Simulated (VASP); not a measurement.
Crystal: Ti.

```
CELL_PARAMETERS angstrom
0.00000 2.02681 2.02681
2.02681 0.00000 2.02681
2.02681 2.02681 0.00000
ATOMIC_POSITIONS crystal
Ti 0.00000 0.00000 0.00000
```

This isn't the form of Ti at room conditions, which is hcp.

Base run:

| Item | Value |
| --- | --- |
| Program | VASP 6.6.1 |
| Functional | PBE |
| Potentials or basis | VASP PAW PBE potentials, release 64 (Ti_sv) |
| Cutoff | 400 eV |
| k mesh | 14 × 14 × 14 |
| Occupations | fermi-dirac, width 0.03 eV |
| Spin | no spin polarisation |

Its results: band gap on the k mesh zero (bands 6 and 7 overlap by 1.32 eV); pressure 3.8 GPa.

Question: The run is repeated on the same cell with these changes: functional from PBE to LDA; potentials or basis from VASP PAW PBE potentials, release 64 (Ti_sv) to VASP PAW LDA potentials, release 64 (Ti_sv). What comes out?

Answer: Band gap on the k mesh zero (bands 6 and 7 overlap by 1.31 eV); pressure -5.3 GPa.

Caveats: the cell stands under pressure (at least some runs); the cell stands under tension (at least some runs).

Of two timed runs behind this, the shorter took 16 s of wall time and the longer 19 s, on one MPI rank of Intel Xeon Platinum 8259CL (Skylake/Cascade Lake). Launch command: `mpirun -np 1 vasp_std > vasp.out`. The hosts were shared with other jobs.
